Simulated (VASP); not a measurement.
**Zr7B: single point with PBE**

The system is Zr7B.

```
Zr B
1.0
     4.32878    2.49922    2.68415
    -4.32878    2.49922    2.68415
     0.00000   -4.99844    2.68415
Zr B
7 1
Direct
  0.77833 0.64332 0.07668
  0.07668 0.77833 0.64332
  0.35668 0.92332 0.22167
  0.92332 0.22167 0.35668
  0.22167 0.35668 0.92332
  0.64332 0.07668 0.77833
  0.50000 0.50000 0.50000
  0.00000 0.00000 0.00000
```

```json
{
  "Program": "VASP 6.6.1",
  "Task": "single point",
  "Functional": "PBE",
  "Potentials or basis": "VASP PAW PBE potentials, release 64 (Zr_sv, B)",
  "Cutoff": "500 eV",
  "k mesh": "6 × 6 × 6",
  "Occupations": "gaussian, width 0.2 eV",
  "Spin": "no spin polarisation",
  "Dipole correction": "no",
  "Further INCAR settings": "ALGO = Normal; EDIFF = 1e-06; NBANDS = 54"
}
```

```
Pressure               : 0.2 GPa
Largest force          : 0.017 eV/Å
Band gap on the k mesh : zero (an odd number of electrons rules out a gap without spin polarisation)
```

Forces on the atoms (eV/Å):
```
Zr   0.003  0.008 -0.015
Zr  -0.009 -0.001 -0.015
Zr  -0.005  0.007  0.015
Zr   0.009  0.001  0.015
Zr  -0.003 -0.008  0.015
Zr   0.005 -0.007 -0.015
Zr   0.000  0.000  0.000
B    0.000  0.000  0.000
```

Levels at points of the mesh, in eV from the Fermi level:
```csv
k point,band 40,band 41,band 42,band 43,band 44,band 45,band 46,band 47,band 48,band 49
"(0.00, 0.00, 0.00)",-0.83,-0.83,-0.46,-0.05,-0.05,0.09,0.09,0.11,1.00,1.09
"(0.50, 0.00, 0.00)",-0.94,-0.44,-0.16,0.03,0.09,0.24,0.45,0.63,0.85,1.06
"(0.50, 0.50, 0.00)",-0.63,-0.55,-0.42,-0.36,0.06,0.23,0.35,0.52,0.68,0.86
"(0.50, 0.50, 0.50)",-0.97,-0.97,-0.86,-0.86,-0.39,0.40,0.63,0.63,0.86,0.90
```

Run time: 8 min on 1 thread of Oxide Virtual Turin-like Processor (shared host), peak memory 0.37 GiB.
